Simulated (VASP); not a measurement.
# ZnPtC6N6 (Fm-3m) in VASP: single point with r2SCAN

Aim: the single point of ZnPtC6N6 with r2SCAN.

All numbers are computed with VASP 6.6.1; they aren't measurements. Logs are shortened: lines on timing, memory, paths and dates and some standing lists are left out, and cuts for length are marked.

## Step 1: The cell of the first run

Symmetry: Fm-3m, No. 225, cubic system. Conventional cell: a = 10.510 Å, b = 10.510 Å, c = 10.510 Å, α = 90.00°, β = 90.00°, γ = 90.00°. Within 2.8 Å of Zn (site symmetry m-3m) lie 6 N at 2.13 Å. Pt (site symmetry m-3m) has 6 C at 2.03 Å within 2.7 Å. Within 1.5 Å of C (site symmetry 4mm) lie 1 N at 1.09 Å. Within 1.5 Å of N (site symmetry 4mm) lie 1 C at 1.09 Å.

## Step 2: Single point, r2SCAN

Input file POSCAR:

```
ZnPtC6N6
1.0
    0.0000000000      5.2552000000      5.2552000000
    5.2552000000      0.0000000000      5.2552000000
    5.2552000000      5.2552000000      0.0000000000
Zn Pt C N
1 1 6 6
Direct
    0.5000000000      0.5000000000      0.5000000000
    0.0000000000      0.0000000000      0.0000000000
    0.1930000000      0.1930000000      0.8070000000
    0.8070000000      0.8070000000      0.1930000000
    0.8070000000      0.1930000000      0.1930000000
    0.1930000000      0.8070000000      0.8070000000
    0.1930000000      0.8070000000      0.1930000000
    0.8070000000      0.1930000000      0.8070000000
    0.2969000000      0.2969000000      0.7031000000
    0.7031000000      0.7031000000      0.2969000000
    0.7031000000      0.2969000000      0.2969000000
    0.2969000000      0.7031000000      0.7031000000
    0.2969000000      0.7031000000      0.2969000000
    0.7031000000      0.2969000000      0.7031000000
```

Input file INCAR.step1:

```
ALGO     = Normal         # electronic algorithm
EDIFF    = 1E-5           # SCF threshold, eV
ENCUT    = 660            # plane-wave cutoff, eV
GGA      = PE             # functional
GGA_COMPAT= F            
ISMEAR   = 0              # smearing method
LASPH    = T              # aspherical terms in the spheres
LCHARG   = F              # write CHGCAR
LREAL    = F              # projectors in reciprocal space
LWAVE    = T              # write WAVECAR
NBANDS   = 51             # bands
NELM     = 120            # most SCF steps
PREC     = Accurate       # precision mode
SIGMA    = 0.1213         # smearing width, eV
```

Input file INCAR.step2:

```
ALGO     = Normal         # electronic algorithm
EDIFF    = 1E-6           # SCF threshold, eV
ENCUT    = 660            # plane-wave cutoff, eV
GGA_COMPAT= F            
ISIF     = 2              # what is computed and relaxed
ISMEAR   = 0              # smearing method
ISTART   = 1            
LASPH    = T              # aspherical terms in the spheres
LCHARG   = F              # write CHGCAR
LMIXTAU  = T            
LREAL    = F              # projectors in reciprocal space
LWAVE    = F              # write WAVECAR
METAGGA  = R2SCAN         # meta-GGA
NBANDS   = 51             # bands
NELM     = 120            # most SCF steps
PREC     = Accurate       # precision mode
SIGMA    = 0.1213         # smearing width, eV
```

Input file KPOINTS:

```
k-points
0
Gamma
  4 4 4
```

Potentials or basis: VASP PAW PBE potentials, release 64 (Zn, Pt, C, N).

Started as:

```bash
cat potpaw_PBE.64/Zn/POTCAR potpaw_PBE.64/Pt/POTCAR potpaw_PBE.64/C/POTCAR potpaw_PBE.64/N/POTCAR > POTCAR
cp INCAR.step1 INCAR
mpirun -np 1 vasp_std > vasp.out
cp INCAR.step2 INCAR
mpirun -np 1 vasp_std > vasp.out
```

OUTCAR:

```text
EDIFF = 1E-6
   ENCUT = 660
   ISIF = 2
   ISMEAR = 0
   ISTART = 1
   LASPH = T
   LREAL = F
   METAGGA = R2SCAN
   NELM = 120
   PREC = Accurate

 ion  position               nearest neighbor table
   1  0.500  0.500  0.500-   9 2.13  10 2.13  11 2.13  12 2.13  13 2.13  14 2.13
   2  0.000  0.000  0.000-   3 2.03   4 2.03   5 2.03   6 2.03   7 2.03   8 2.03
   3  0.193  0.193  0.807-   9 1.09   2 2.03
   4  0.807  0.807  0.193-  10 1.09   2 2.03
   5  0.807  0.193  0.193-  11 1.09   2 2.03
   6  0.193  0.807  0.807-  12 1.09   2 2.03
   7  0.193  0.807  0.193-  13 1.09   2 2.03
   8  0.807  0.193  0.807-  14 1.09   2 2.03
   9  0.297  0.297  0.703-   3 1.09   1 2.13
  10  0.703  0.703  0.297-   4 1.09   1 2.13
  11  0.703  0.297  0.297-   5 1.09   1 2.13
  12  0.297  0.703  0.703-   6 1.09   1 2.13
  13  0.297  0.703  0.297-   7 1.09   1 2.13
  14  0.703  0.297  0.703-   8 1.09   1 2.13

  LATTYP: Found a face centered cubic cell.
 ALAT       =    10.5104000000

  Lattice vectors:

 A1 = (   0.0000000000,   5.2552000000,   5.2552000000)
 A2 = (   5.2552000000,   0.0000000000,   5.2552000000)
 A3 = (   5.2552000000,   5.2552000000,   0.0000000000)

Analysis of symmetry for initial positions (statically):
=====================================================================
 Subroutine PRICEL returns:
 Original cell was already a primitive cell.

 Routine SETGRP: Setting up the symmetry group for a
 face centered cubic supercell.

 Subroutine GETGRP returns: Found 48 space group operations
 (whereof 48 operations were pure point group operations)
 out of a pool of 48 trial point group operations.

The static configuration has the point symmetry O_h .

Analysis of symmetry for dynamics (positions and initial velocities):
=====================================================================
 Subroutine PRICEL returns:
 Original cell was already a primitive cell.

 Routine SETGRP: Setting up the symmetry group for a
 face centered cubic supercell.

 Subroutine GETGRP returns: Found 48 space group operations
 (whereof 48 operations were pure point group operations)
 out of a pool of 48 trial point group operations.

The dynamic configuration has the point symmetry O_h .

 Subroutine INISYM returns: Found 48 space group operations
 (whereof 48 operations are pure point group operations),
 and found     1 'primitive' translations

----------------------------------------------------------------------------------------

                                     Primitive cell

  volume of cell :     290.2671

  direct lattice vectors                    reciprocal lattice vectors
     0.000000000  5.255200000  5.255200000    -0.095143858  0.095143858  0.095143858
     5.255200000  0.000000000  5.255200000     0.095143858 -0.095143858  0.095143858
     5.255200000  5.255200000  0.000000000     0.095143858  0.095143858 -0.095143858

  length of vectors
     7.431975113  7.431975113  7.431975113     0.164793995  0.164793995  0.164793995

  position of ions in fractional coordinates (direct lattice)
     0.500000000  0.500000000  0.500000000
     0.000000000  0.000000000  0.000000000
     0.193000000  0.193000000  0.807000000
     0.807000000  0.807000000  0.193000000
     0.807000000  0.193000000  0.193000000
     0.193000000  0.807000000  0.807000000
     0.193000000  0.807000000  0.193000000
     0.807000000  0.193000000  0.807000000
     0.296900000  0.296900000  0.703100000
     0.703100000  0.703100000  0.296900000
     0.703100000  0.296900000  0.296900000
     0.296900000  0.703100000  0.703100000
     0.296900000  0.703100000  0.296900000
     0.703100000  0.296900000  0.703100000

  ion indices of the primitive-cell ions
   primitive index   ion index
                 1           1
                 2           2
                 3           3
                 4           4
                 5           5
                 6           6
                 7           7
                 8           8
                 9           9
                10          10
                11          11
                12          12
                13          13
                14          14

----------------------------------------------------------------------------------------

 KPOINTS: k-points

Automatic generation of k-mesh.
 Grid dimensions read from file:
 generate k-points for:    4    4    4

 Generating k-lattice:

  Cartesian coordinates                     Fractional coordinates (reciprocal lattice)
    -0.023785964  0.023785964  0.023785964     0.250000000  0.000000000  0.000000000
     0.023785964 -0.023785964  0.023785964     0.000000000  0.250000000  0.000000000
     0.023785964  0.023785964 -0.023785964     0.000000000  0.000000000  0.250000000

  Length of vectors
     0.041198499  0.041198499  0.041198499

  Shift w.r.t. Gamma in fractional coordinates (k-lattice)
     0.000000000  0.000000000  0.000000000

 Subroutine IBZKPT returns following result:
 ===========================================

 Found      8 irreducible k-points:

 Following reciprocal coordinates:
            Coordinates               Weight
  0.000000  0.000000  0.000000      1.000000
  0.250000  0.000000  0.000000      8.000000
  0.500000  0.000000  0.000000      4.000000
  0.250000  0.250000  0.000000      6.000000
  0.500000  0.250000  0.000000     24.000000
 -0.250000  0.250000  0.000000     12.000000
  0.500000  0.500000  0.000000      3.000000
 -0.250000  0.500000  0.250000      6.000000
   k-points           NKPTS =      8   k-points in BZ     NKDIM =      8   number of bands    NBANDS=     51
   number of dos      NEDOS =    301   number of ions     NIONS =     14
   total plane-waves  NPLWV = 262144
   dimension x,y,z NGX =    64 NGY =   64 NGZ =   64
   dimension x,y,z NGXF=   128 NGYF=  128 NGZF=  128
   ions per type =               1   1   6   6
   NGX,Y,Z   is equivalent  to a cutoff of  14.32, 14.32, 14.32 a.u.
   NGXF,Y,Z  is equivalent  to a cutoff of  28.63, 28.63, 28.63 a.u.
 SYSTEM =  unknown system
   PREC   = accura    normal or accurate (medium, high low for compatibility)
   ISTART =      1    job   : 0-new  1-cont  2-samecut
   ICHARG =      0    charge: 1-file 2-atom 10-const
   ISPIN  =      1    spin polarized calculation?
   LNONCOLLINEAR =      F non collinear calculations
   LSORBIT =      F    spin-orbit coupling
   LASPH  =      T    aspherical Exc in radial PAW
   ENCUT  =  660.0 eV  48.51 Ry    6.96 a.u.  15.57 15.57 15.57*2*pi/ulx,y,z
   NELM   =    120;   NELMIN=  2; NELMDL=  0     # of ELM steps
   EDIFF  = 0.1E-05   stopping-criterion for ELM
   LREAL  =      F    real-space projection
   EDIFFG = 0.1E-04   stopping-criterion for IOM
   NSW    =      0    number of steps for IOM
   IBRION =     -1    ionic relax: 0-MD 1-quasi-New 2-CG
   NFREE  =      0    steps in history (QN), initial steepest desc. (CG)
   ISIF   =      2    stress and relaxation
   ISYM   =      2    0-nonsym 1-usesym 2-fastsym
   POTIM  = 0.5000    time-step for ionic-motion
   TEBEG  =    0.0;   TEEND  =   0.0 temperature during run
   PSTRESS=    0.0 pullay stress
   NELECT =      76.0000    total number of electrons
   NUPDOWN=      -1.0000    fix difference up-down
   EMIN   =  10.00;   EMAX   =-10.00  energy-range for DOS
   EFERMI =   0.00;   METHOD = LEGACY
   ISMEAR =     0;   SIGMA  =   0.12  broadening in eV -4-tet -1-fermi 0-gaus
   EFERMI_NEDOS =   21; number of points for ismear=-14 and -15
   IALGO  =     38    algorithm
   IMIX   =      4    mixing-type and parameters
     AMIX     =   0.40;   BMIX     =  1.00
     AMIX_MAG =   1.60;   BMIX_MAG =  1.00
  volume/ion in A,a.u.               =      20.73       139.92
  Fermi-wavevector in a.u.,A,eV,Ry     =   1.047322  1.979151 14.923997  1.096883
  Thomas-Fermi vector in A             =   2.182197
   LORBIT       =      0    0 simple, 1 ext, 2 COOP (PROOUT), +10 PAW based schemes
   METAGGA = R2SCAN    functional components
   LHFCALC =     F    Hartree Fock is set to
   AEXX    =    0.0000 exact exchange contribution
   IVDW    =     0    specifies the selected vdW correction
   LEPSILON=     F    determine dielectric tensor
   LRPA    =     F    only Hartree local field effects (RPA)
 non-spin polarized calculation
 Gauss-broadening in eV      SIGMA  =   0.12
  energy-cutoff  :      660.00
  volume of cell :      290.27
 maximum number of plane-waves:     11234
 NGX is ok and might be reduce to    64
   NGX = 31   NGY = 31   NGZ = 31

 number of electron      76.0000007 magnetization

 Free energy of the ion-electron system (eV)
  ---------------------------------------------------
  ext. energy  EPLUGINS =         0.00000000
  ---------------------------------------------------
  free energy    TOTEN  =      -169.02449039 eV

  energy without entropy =     -169.02449039  energy(sigma->0) =     -169.02449039

 E-fermi :  -3.2255     XC(G=0):  -7.0579

 val. band max:       -3.8103908619   @ k =   0.5000   0.0000   0.0000
 cond. band min:       1.6196873839   @ k =   0.5000   0.5000   0.0000
 fundamental gap:      5.4300782459
 Fermi energy:        -3.2254749988

 k-point     1 :       0.0000    0.0000    0.0000
  band No.  band energies     occupation
      1     -21.0778      2.00000
      2     -20.8965      2.00000
      3     -20.8965      2.00000
      4     -20.8965      2.00000
      5     -20.8458      2.00000
      6     -20.8458      2.00000
[... 42 lines left out ...]
     49       4.6326      0.00000
     50       4.6326      0.00000
[... 369 lines left out ...]
     49       4.6667      0.00000
     50       5.0862      0.00000
 [bands above 50 left out]

------------------------ aborting loop because EDIFF is reached ----------------------------------------

  FORCE on cell =-STRESS in cart. coord.  units (eV):
  Direction    XX          YY          ZZ          XY          YZ          ZX
  --------------------------------------------------------------------------------------
  -------------------------------------------------------------------------------------
  Total       19.1348846     19.1348846     19.1348846      0.0000000     -0.0000000     -0.0000000
  in kB      105.6181821    105.6181821    105.6181821      0.0000000     -0.0000000     -0.0000000
  external PRESSURE =     105.6181821 kB  Pullay stress =       0.0000000 kB

 VOLUME and BASIS-vectors are now :
 -----------------------------------------------------------------------------
  energy-cutoff  :      660.00
  volume of cell :      290.27
      direct lattice vectors                 reciprocal lattice vectors
     0.000000000  5.255200000  5.255200000    -0.095143858  0.095143858  0.095143858
     5.255200000  0.000000000  5.255200000     0.095143858 -0.095143858  0.095143858
     5.255200000  5.255200000  0.000000000     0.095143858  0.095143858 -0.095143858

 POSITION                                       TOTAL-FORCE (eV/Angst)
 -----------------------------------------------------------------------------------
      5.25520      5.25520      5.25520         0.000000     -0.000000      0.000000
      0.00000      0.00000      0.00000        -0.000000     -0.000000      0.000000
      5.25520      5.25520      2.02851         0.000000     -0.000000    -10.098447
      5.25520      5.25520      8.48189         0.000000     -0.000000     10.098447
      2.02851      5.25520      5.25520       -10.098447     -0.000000      0.000000
      8.48189      5.25520      5.25520        10.098447     -0.000000      0.000000
      5.25520      2.02851      5.25520         0.000000    -10.098447      0.000000
      5.25520      8.48189      5.25520         0.000000     10.098447      0.000000
      5.25520      5.25520      3.12054         0.000000     -0.000000      9.749331
      5.25520      5.25520      7.38986         0.000000     -0.000000     -9.749331
      3.12054      5.25520      5.25520         9.749331     -0.000000      0.000000
      7.38986      5.25520      5.25520        -9.749331     -0.000000      0.000000
      5.25520      3.12054      5.25520         0.000000      9.749331      0.000000
      5.25520      7.38986      5.25520         0.000000     -9.749331      0.000000
 -----------------------------------------------------------------------------------
    total drift:                                0.000000      0.000000     -0.000000

  FREE ENERGIE OF THE ION-ELECTRON SYSTEM (eV)
  ---------------------------------------------------
  free  energy   TOTEN  =      -169.0244903909 eV

  energy  without entropy=     -169.0244903909  energy(sigma->0) =     -169.02449039
```

It took 34 min on 1 thread of AMD EPYC 7R13, shared host; peak memory 0.7 GiB.

What came out:

* Free energy: -169.0245 eV
* Pressure: 10.6 GPa
* Largest force: 10.098 eV/Å
* Band gap on the k mesh: 5.43 eV (least direct gap 5.56 eV)

Forces on the atoms (eV/Å):
```
Zn    0.000   0.000   0.000
Pt    0.000   0.000   0.000
C     0.000   0.000 -10.098
C     0.000   0.000  10.098
C   -10.098   0.000   0.000
C    10.098   0.000   0.000
C     0.000 -10.098   0.000
C     0.000  10.098   0.000
N     0.000   0.000   9.749
N     0.000   0.000  -9.749
N     9.749   0.000   0.000
N    -9.749   0.000   0.000
N     0.000   9.749   0.000
N     0.000  -9.749   0.000
```

Levels at points of the mesh, in eV from the valence-band top:
| k point | band 36 | band 37 | band 38 | band 39 | band 40 | band 41 |
| --- | --- | --- | --- | --- | --- | --- |
| (0.00, 0.00, 0.00) | -1.06 | -0.37 | -0.37 | 5.64 | 5.64 | 7.39 |
| (0.50, 0.00, 0.00) | -0.93 | 0.00 | 0.00 | 5.56 | 5.56 | 7.11 |
| (0.50, 0.50, 0.00) | -0.73 | -0.37 | -0.26 | 5.43 | 5.68 | 7.28 |

Caveat: the cell stands under pressure; the PAW data sets were made with another functional, which shifts forces and pressure a little; spin-orbit coupling is left out, which moves the levels of the heavy elements. A k mesh can miss the band edges.
